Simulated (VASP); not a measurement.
# Si16PO31 (a cell with a defect) in VASP: electric field gradients with PBE

Aim: the electric field gradients of Si16PO31 (a cell with a defect) with PBE.

Program: VASP 6.6.1. These are calculated values, not measurements. Logs are shortened: lines on timing, memory, paths and dates and some standing lists are left out, and cuts for length are marked.

### 1 The cell of the first run

The cell holds a defect, 48 atoms: a = 10.267 Å, b = 10.176 Å, c = 10.119 Å, α = 60.78°, β = 59.89°, γ = 59.33°.

### 2 Electric field gradients, PBE

Contents of INCAR:

```
PREC     = Accurate       # precision mode
ENCUT    = 520            # plane-wave cutoff, eV
EDIFF    = 1E-8           # SCF threshold, eV
ISMEAR   = -1             # smearing method
SIGMA    = 0.01           # smearing width, eV
LREAL    = Auto         
LASPH    = True           # aspherical terms in the spheres
NELM     = 100            # most SCF steps
ALGO     = Normal         # electronic algorithm
ISIF     = 2              # what is computed and relaxed
LWAVE    = False          # write WAVECAR
LCHARG   = False          # write CHGCAR
GGA      = PE             # functional
LEFG     = True         
NELECT   = 256.0        
NBANDS   = 158            # bands
LUSENCCL = False
```

Contents of KPOINTS:

```
regular mesh
0
Gamma
  2 2 2
```

Contents of POSCAR:

```
Si16PO31
1.0
    0.0000000000      7.2200000000      7.3000000000
    7.0900000000      0.0000000000      7.3000000000
    7.0900000000      7.2200000000      0.0000000000
Si P O
16 1 31
Direct
    0.2330000000      0.2350000000      0.2400000000
    0.7330000000      0.7350000000      0.7400000000
    0.7350000000      0.2330000000      0.7920000000
    0.2350000000      0.7330000000      0.2920000000
    0.2400000000      0.7920000000      0.7330000000
    0.7400000000      0.2920000000      0.2330000000
    0.7920000000      0.7400000000      0.2350000000
    0.2920000000      0.2400000000      0.7350000000
    0.3735000000      0.3605000000      0.3675000000
    0.8735000000      0.8605000000      0.8675000000
    0.8605000000      0.3735000000      0.3985000000
    0.3605000000      0.8735000000      0.8985000000
    0.3675000000      0.3985000000      0.8735000000
    0.8675000000      0.8985000000      0.3735000000
    0.3985000000      0.8675000000      0.3605000000
    0.8985000000      0.3675000000      0.8605000000
    0.3110000000      0.2870000000      0.3140000000
    0.8110000000      0.7870000000      0.8140000000
    0.7870000000      0.3110000000      0.5880000000
    0.2870000000      0.8110000000      0.0880000000
    0.3140000000      0.5880000000      0.8110000000
    0.8140000000      0.0880000000      0.3110000000
    0.5880000000      0.8140000000      0.2870000000
    0.0880000000      0.3140000000      0.7870000000
    0.3555000000      0.3335000000      0.7595000000
    0.8555000000      0.8335000000      0.2595000000
    0.3335000000      0.8555000000      0.5515000000
    0.8335000000      0.3555000000      0.0515000000
    0.2595000000      0.5515000000      0.3555000000
    0.7595000000      0.0515000000      0.8555000000
    0.0515000000      0.2595000000      0.3335000000
    0.5515000000      0.7595000000      0.8335000000
    0.3385000000      0.7575000000      0.3465000000
    0.8385000000      0.2575000000      0.8465000000
    0.2575000000      0.3385000000      0.0575000000
    0.7575000000      0.8385000000      0.5575000000
    0.8465000000      0.5575000000      0.3385000000
    0.3465000000      0.0575000000      0.8385000000
    0.5575000000      0.3465000000      0.2575000000
    0.0575000000      0.8465000000      0.7575000000
    0.7595000000      0.3695000000      0.3205000000
    0.2595000000      0.8695000000      0.8205000000
    0.3695000000      0.2595000000      0.5505000000
    0.8695000000      0.7595000000      0.0505000000
    0.3205000000      0.0505000000      0.2595000000
    0.8205000000      0.5505000000      0.7595000000
    0.5505000000      0.3205000000      0.8695000000
    0.0505000000      0.8205000000      0.3695000000
```

Potentials or basis: VASP PAW PBE potentials, release 64 (Si, P, O).

Run with:

```console
> cat potpaw_PBE.64/Si/POTCAR potpaw_PBE.64/P/POTCAR potpaw_PBE.64/O/POTCAR > POTCAR
> mpirun -np 1 vasp_std > vasp.out
```

OUTCAR:

```text
PREC = Accurate
   ENCUT = 520
   EDIFF = 1E-8
   ISMEAR = -1
   LREAL = Auto
   LASPH = True
   NELM = 100
   ISIF = 2
   GGA = PE
   NELECT = 256.0

 ion  position               nearest neighbor table
   1  0.233  0.235  0.240-  31 1.55  45 1.57  35 1.58  17 1.70  15 3.08  13 3.10  11 3.12
   2  0.733  0.735  0.740-  32 1.55  46 1.57  36 1.58  18 1.70  16 3.08  14 3.10  12 3.12
   3  0.735  0.233  0.792-  30 1.55  47 1.57  34 1.58  19 1.70  13 3.08  16 3.10  10 3.12
   4  0.235  0.733  0.292-  29 1.55  48 1.57  33 1.58  20 1.70  14 3.08  15 3.10   9 3.12
   5  0.240  0.792  0.733-  27 1.55  42 1.57  40 1.58  21 1.70  12 3.08  10 3.10  15 3.12
   6  0.740  0.292  0.233-  28 1.55  41 1.57  39 1.58  22 1.70  11 3.08   9 3.10  16 3.12
[... 8 lines left out ...]
  15  0.398  0.867  0.361-  23 1.58  45 1.61  33 1.61  27 1.66   1 3.08   4 3.10   5 3.12
  16  0.898  0.367  0.861-  24 1.58  46 1.61  34 1.61  28 1.66   2 3.08   3 3.10   6 3.12
  17  0.311  0.287  0.314-   9 1.58   1 1.70
[... 29 lines left out ...]
  47  0.550  0.321  0.870-   3 1.57  13 1.61
  48  0.050  0.821  0.370-   4 1.57  14 1.61

  LATTYP: Found a face centered orthorhombic cell.
 ALAT       =    14.1800000000
 B/A-ratio  =     1.0183356841
 C/A-ratio  =     1.0296191819

  Lattice vectors:

 A1 = (   0.0000000000,   7.2200000000,   7.3000000000)
 A2 = (   7.0900000000,   0.0000000000,   7.3000000000)
 A3 = (   7.0900000000,   7.2200000000,   0.0000000000)

Analysis of symmetry for initial positions (statically):
=====================================================================
 Subroutine PRICEL returns:
 Original cell was already a primitive cell.

 Routine SETGRP: Setting up the symmetry group for a
 face centered orthorhombic supercell.

 Subroutine GETGRP returns: Found  1 space group operations
 (whereof  1 operations were pure point group operations)
 out of a pool of  8 trial point group operations.

The static configuration has the point symmetry C_1 .

Analysis of symmetry for dynamics (positions and initial velocities):
=====================================================================
 Subroutine PRICEL returns:
 Original cell was already a primitive cell.

 Routine SETGRP: Setting up the symmetry group for a
 face centered orthorhombic supercell.

 Subroutine GETGRP returns: Found  1 space group operations
 (whereof  1 operations were pure point group operations)
 out of a pool of  8 trial point group operations.

The dynamic configuration has the point symmetry C_1 .

 Subroutine INISYM returns: Found  1 space group operations
 (whereof  1 operations are pure point group operations),
 and found     1 'primitive' translations

----------------------------------------------------------------------------------------

                                     Primitive cell

  volume of cell :     747.3711

  direct lattice vectors                    reciprocal lattice vectors
     0.000000000  7.220000000  7.300000000    -0.070521862  0.069252078  0.068493151
     7.090000000  0.000000000  7.300000000     0.070521862 -0.069252078  0.068493151
     7.090000000  7.220000000  0.000000000     0.070521862  0.069252078 -0.068493151

  length of vectors
    10.267346298 10.176350033 10.119115574     0.120251798  0.120251798  0.120251798

  position of ions in fractional coordinates (direct lattice)
     0.233000000  0.235000000  0.240000000
     0.733000000  0.735000000  0.740000000
     0.735000000  0.233000000  0.792000000
     0.235000000  0.733000000  0.292000000
     0.240000000  0.792000000  0.733000000
     0.740000000  0.292000000  0.233000000
[... 40 lines left out ...]
     0.550500000  0.320500000  0.869500000
     0.050500000  0.820500000  0.369500000

[... 112 lines left out ...]
   ISYM   =      2    0-nonsym 1-usesym 2-fastsym
   POTIM  = 0.5000    time-step for ionic-motion
   TEBEG  =    0.0;   TEEND  =   0.0 temperature during run
   PSTRESS=    0.0 pullay stress
   NELECT =     256.0000    total number of electrons
   NUPDOWN=      -1.0000    fix difference up-down
   EMIN   =  10.00;   EMAX   =-10.00  energy-range for DOS
   EFERMI =   0.00;   METHOD = LEGACY
   ISMEAR =    -1;   SIGMA  =   0.01  broadening in eV -4-tet -1-fermi 0-gaus
   EFERMI_NEDOS =   21; number of points for ismear=-14 and -15
   IALGO  =     38    algorithm
   IMIX   =      4    mixing-type and parameters
     AMIX     =   0.40;   BMIX     =  1.00
     AMIX_MAG =   1.60;   BMIX_MAG =  1.00
  volume/ion in A,a.u.               =      15.57       105.07
  Fermi-wavevector in a.u.,A,eV,Ry     =   1.145450  2.164586 17.851595  1.312055
  Thomas-Fermi vector in A             =   2.282138
   LORBIT       =      0    0 simple, 1 ext, 2 COOP (PROOUT), +10 PAW based schemes
   GGA     = PE    functional components
   LHFCALC =     F    Hartree Fock is set to
   AEXX    =    0.0000 exact exchange contribution
   IVDW    =     0    specifies the selected vdW correction
   LEPSILON=     F    determine dielectric tensor
   LRPA    =     F    only Hartree local field effects (RPA)
 non-spin polarized calculation
  energy-cutoff  :      520.00
  volume of cell :      747.37
 maximum number of plane-waves:     20164
 NGX is ok and might be reduce to    80

 number of electron     255.9999999 magnetization

 Free energy of the ion-electron system (eV)
  ---------------------------------------------------
  ext. energy  EPLUGINS =         0.00000000
  ---------------------------------------------------
  free energy    TOTEN  =      -358.71595562 eV

  energy without entropy =     -358.71595562  energy(sigma->0) =     -358.71595562

 E-fermi :   3.1958     XC(G=0):  -8.0353

 val. band max:        2.9359845084   @ k =   0.0000   0.0000   0.0000
 cond. band min:       5.2667374687   @ k =   0.0000   0.0000   0.0000
 fundamental gap:      2.3307529602
 Fermi energy:         3.1957785302

 k-point     1 :       0.0000    0.0000    0.0000
  band No.  band energies     occupation
      1     -19.9615      2.00000
      2     -19.5704      2.00000
      3     -19.5152      2.00000
      4     -19.5075      2.00000
      5     -19.2830      2.00000
      6     -19.1000      2.00000
[... 1133 lines left out ...]
    139       8.5183      0.00000
    140       8.6515      0.00000
 [bands above 140 left out]

------------------------ aborting loop because EDIFF is reached ----------------------------------------

  FORCE on cell =-STRESS in cart. coord.  units (eV):
  Direction    XX          YY          ZZ          XY          YZ          ZX
  --------------------------------------------------------------------------------------
  -------------------------------------------------------------------------------------
  Total       64.5235354     61.0951991     72.5534655     28.3814187     30.3270285     29.5357418
  in kB      138.3223789    130.9728803    155.5365478     60.8426882     65.0135908     63.3172694
  external PRESSURE =     141.6106024 kB  Pullay stress =       0.0000000 kB

 VOLUME and BASIS-vectors are now :
 -----------------------------------------------------------------------------
  energy-cutoff  :      520.00
  volume of cell :      747.37
      direct lattice vectors                 reciprocal lattice vectors
     0.000000000  7.220000000  7.300000000    -0.070521862  0.069252078  0.068493151
     7.090000000  0.000000000  7.300000000     0.070521862 -0.069252078  0.068493151
     7.090000000  7.220000000  0.000000000     0.070521862  0.069252078 -0.068493151

 POSITION                                       TOTAL-FORCE (eV/Angst)
 -----------------------------------------------------------------------------------
      3.36775      3.41506      3.41640        -6.616689     -7.843464     -6.278824
     10.45775     10.63506     10.71640         1.168325      1.971005      2.167824
      7.26725     11.02494      7.06640        -1.043073     -2.357416      2.283605
      7.26725      3.80494      7.06640        -1.892358     -1.296242      1.466805
     10.81225      7.02506      7.53360        -1.561517      2.123179     -2.025674
      3.72225      7.02506      7.53360        -0.561815      1.327106     -2.898835
[... 40 lines left out ...]
      8.43710     10.25240      6.35830         0.961805     -0.705155     -0.053943
      8.43710      3.03240      6.35830         1.538485     -1.087381     -0.424221
 -----------------------------------------------------------------------------------
    total drift:                                0.000392     -0.000489     -0.003768

  FREE ENERGIE OF THE ION-ELECTRON SYSTEM (eV)
  ---------------------------------------------------
  free  energy   TOTEN  =      -358.7159556211 eV

  energy  without entropy=     -358.7159556211  energy(sigma->0) =     -358.71595562

 Electric field gradients (V/A^2)
---------------------------------------------------------------------
 ion       V_xx      V_yy      V_zz      V_xy      V_xz      V_yz
---------------------------------------------------------------------
   1      10.209    -4.948    -5.261   -33.823   -31.889   -43.336
   2       3.556     4.707    -8.262    21.905    17.671    15.505
   3       3.531     4.198    -7.729    21.902   -16.214   -15.392
   4       3.788     4.929    -8.717    23.879   -21.597   -11.357
   5       2.999     5.097    -8.097   -21.744    17.584   -13.920
   6       4.339     4.132    -8.471   -18.060    19.779   -19.711
[... 40 lines left out ...]
  47      -1.950    19.276   -17.326   -41.135   -37.924    46.231
  48      -3.176    18.448   -15.271   -37.499   -41.504    47.602
---------------------------------------------------------------------

 Electric field gradients after diagonalization (V/A^2)
 (convention: |V_zz| > |V_xx| > |V_yy|)
----------------------------------------------------------------------
 ion       V_xx      V_yy      V_zz     asymmetry (V_yy - V_xx)/ V_zz
----------------------------------------------------------------------
   1      38.783    35.280   -74.063       0.047
   2     -20.993   -16.953    37.946       0.106
   3     -19.271   -17.675    36.946       0.043
   4     -26.572   -13.046    39.618       0.341
   5     -21.298   -15.539    36.838       0.156
   6     -24.968   -13.825    38.793       0.287
[... 40 lines left out ...]
  47     -52.087   -33.711    85.798       0.214
  48     -55.124   -30.811    85.936       0.283
----------------------------------------------------------------------

           NMR quadrupolar parameters

 Cq : quadrupolar parameter    Cq=e*Q*V_zz/h
 eta: asymmetry parameters     (V_yy - V_xx)/ V_zz
 Q  : nuclear electric quadrupole moment in mb (millibarn)
----------------------------------------------------------------------
 ion       Cq(MHz)       eta       Q (mb)
----------------------------------------------------------------------
   1      -0.179       0.047       1.000
   2       0.092       0.106       1.000
   3       0.089       0.043       1.000
   4       0.096       0.341       1.000
   5       0.089       0.156       1.000
   6       0.094       0.287       1.000
[... 40 lines left out ...]
  47       0.207       0.214       1.000
  48       0.208       0.283       1.000
----------------------------------------------------------------------
```

Run time: 6.4 min. Hardware: 1 × NVIDIA H100 80GB with 1 thread of AMD EPYC 7R13 (Zen 3), shared host; peak memory 2.1 GiB.

Results:

- Free energy: -358.7160 eV
- Largest force: 25.145 eV/Å
- Largest electric field gradient by atom: Si -74.1, +37.9, +36.9, +39.6, +36.8, +38.8, +36.6, +39.3, -116.5, -16.0, -13.6, -17.5, -15.4, -17.2, +16.1, -17.4; P -125.8; O +103.6, +102.7, +103.3, +103.0, +103.5, +102.8, +86.6, +88.5, +87.5, +88.2, +76.8, +88.3, +88.1, +88.0, +89.1, +85.6, +89.0, +88.8, +78.8, +88.9, +84.4, +79.8, +86.3, +86.5, +85.8, +85.9 (each value once) V/Å²

Forces in eV/Å, atoms in the order of the input:
```
Si  -6.617 -7.843 -6.279
Si   1.168  1.971  2.168
Si  -1.043 -2.357  2.284
Si  -1.892 -1.296  1.467
Si  -1.562  2.123 -2.026
Si  -0.562  1.327 -2.899
Si   1.358 -1.911 -2.535
Si   0.461 -2.655 -1.437
Si  14.917 12.514 15.911
Si   1.009 -0.214  0.562
Si  -2.015  0.862  0.935
Si  -0.620  0.271  0.426
Si  -0.379  0.128 -1.589
Si  -0.935 -0.354 -0.171
Si   1.438 -0.773  0.025
Si   0.842  0.603 -0.452
P   -7.720 -4.419 -9.159
O   -1.268 -1.700 -1.500
O    1.514  1.801 -1.713
O    1.170  1.440 -1.241
O    1.386 -1.917  1.781
O    1.035 -1.439  1.395
O   -1.518  1.957  1.620
O   -0.996  1.599  1.237
O    2.540  1.475  2.077
O    2.445  1.387  1.961
O   -2.382 -1.134  1.663
O   -2.721 -1.482  2.215
O   -0.074  1.074 -0.084
O   -2.603  1.497 -2.024
O    2.808 -3.151 -3.976
O    2.377 -1.347 -1.857
O    0.385  1.230  0.734
O    0.311  1.099  0.625
O   -1.980 -3.363  1.130
O   -0.272 -0.980  0.533
O   -0.070  0.841 -0.531
O   -0.405  1.324 -0.906
O    0.086  0.695  1.874
O    0.422 -1.168 -0.777
O    1.382  0.845  0.426
O    1.267  0.814  0.299
O    0.610  1.683  0.252
O   -1.326 -0.930  0.427
O   -3.326  0.959 -2.111
O   -1.148  0.707 -0.283
O    0.962 -0.705 -0.054
O    1.538 -1.087 -0.424
```

Levels at points of the mesh, in eV from the Fermi level:
```
           k point  band 124  band 125  band 126  band 127  band 128  band 129  band 130  band 131  band 132  band 133
(0.00, 0.00, 0.00)     -3.40     -3.30     -2.68     -0.36     -0.26      2.07      4.17      4.18      4.24      4.41
(0.50, 0.00, 0.00)     -3.58     -3.46     -2.77     -0.40     -0.27      2.77      3.05      4.24      4.34      4.44
(0.50, 0.50, 0.50)     -3.45     -3.31     -2.95     -0.44     -0.36      2.83      2.91      4.26      4.34      4.41
(0.00, 0.00, 0.50)     -3.49     -3.41     -2.80     -0.36     -0.33      2.77      3.06      4.26      4.31      4.43
(0.00, 0.50, 0.00)     -3.55     -3.46     -2.77     -0.40     -0.27      2.76      3.05      4.25      4.32      4.43
(0.50, 0.50, 0.00)     -3.51     -3.41     -2.86     -0.44     -0.29      3.10      3.12      3.82      4.02      4.11
(0.50, 0.00, 0.50)     -3.56     -3.46     -2.88     -0.41     -0.34      3.13      3.15      3.85      4.03      4.05
(0.00, 0.50, 0.50)     -3.57     -3.46     -2.89     -0.41     -0.34      3.14      3.17      3.85      3.98      4.00
```

Electric field gradients, principal values (V/Å²):
| atom | least | middle | greatest (by size) |
| --- | --- | --- | --- |
| 1 Si | 35.280 | 38.783 | -74.063 |
| 2 Si | -16.953 | -20.993 | 37.946 |
| 3 Si | -17.675 | -19.271 | 36.946 |
| 4 Si | -13.046 | -26.572 | 39.618 |
| 5 Si | -15.539 | -21.298 | 36.838 |
| 6 Si | -13.825 | -24.968 | 38.793 |
| 7 Si | -15.582 | -21.059 | 36.641 |
| 8 Si | -17.588 | -21.737 | 39.325 |
| 9 Si | 52.714 | 63.811 | -116.525 |
| 10 Si | 1.676 | 14.356 | -16.032 |
| 11 Si | 3.484 | 10.112 | -13.597 |
| 12 Si | 1.814 | 15.647 | -17.461 |
| 13 Si | 0.501 | 14.940 | -15.441 |
| 14 Si | 1.920 | 15.330 | -17.250 |
| 15 Si | -0.672 | -15.470 | 16.142 |
| 16 Si | 3.266 | 14.137 | -17.403 |
| 17 P | 60.212 | 65.596 | -125.808 |
| 18 O | -49.971 | -53.597 | 103.568 |
| 19 O | -49.473 | -54.087 | 103.560 |
| 20 O | -49.018 | -53.682 | 102.699 |
| 21 O | -50.631 | -52.641 | 103.273 |
| 22 O | -47.551 | -55.421 | 102.972 |
| 23 O | -48.623 | -54.913 | 103.536 |
| 24 O | -50.415 | -52.382 | 102.797 |
| 25 O | -37.505 | -49.047 | 86.552 |
| 26 O | -36.304 | -52.158 | 88.461 |
| 27 O | -37.866 | -49.606 | 87.472 |
| 28 O | -35.175 | -53.003 | 88.178 |
| 29 O | -27.593 | -49.196 | 76.789 |
| 30 O | -37.603 | -50.719 | 88.322 |
| 31 O | -36.997 | -51.149 | 88.146 |
| 32 O | -36.547 | -51.497 | 88.044 |
| 33 O | -43.461 | -44.014 | 87.475 |
| 34 O | -40.323 | -48.795 | 89.119 |
| 35 O | -33.908 | -51.651 | 85.559 |
| 36 O | -42.345 | -46.646 | 88.991 |
| 37 O | -41.120 | -47.387 | 88.507 |
| 38 O | -40.896 | -47.874 | 88.770 |
| 39 O | -32.841 | -45.996 | 78.836 |
| 40 O | -41.882 | -47.059 | 88.941 |
| 41 O | -32.898 | -51.457 | 84.355 |
| 42 O | -32.068 | -54.516 | 86.584 |
| 43 O | -23.304 | -56.518 | 79.822 |
| 44 O | -33.341 | -52.989 | 86.330 |
| 45 O | -34.824 | -51.639 | 86.463 |
| 46 O | -32.269 | -54.051 | 86.320 |
| 47 O | -33.711 | -52.087 | 85.798 |
| 48 O | -30.811 | -55.124 | 85.936 |

Caveat: the cell carries a net charge on a neutralising background, which shifts energy and pressure; the cell is charged against a uniform background, so pressure and absolute levels hang on convention; without QUAD_EFG the Cq values of the log hold for a quadrupole moment of 1 mb, not for the nuclei.
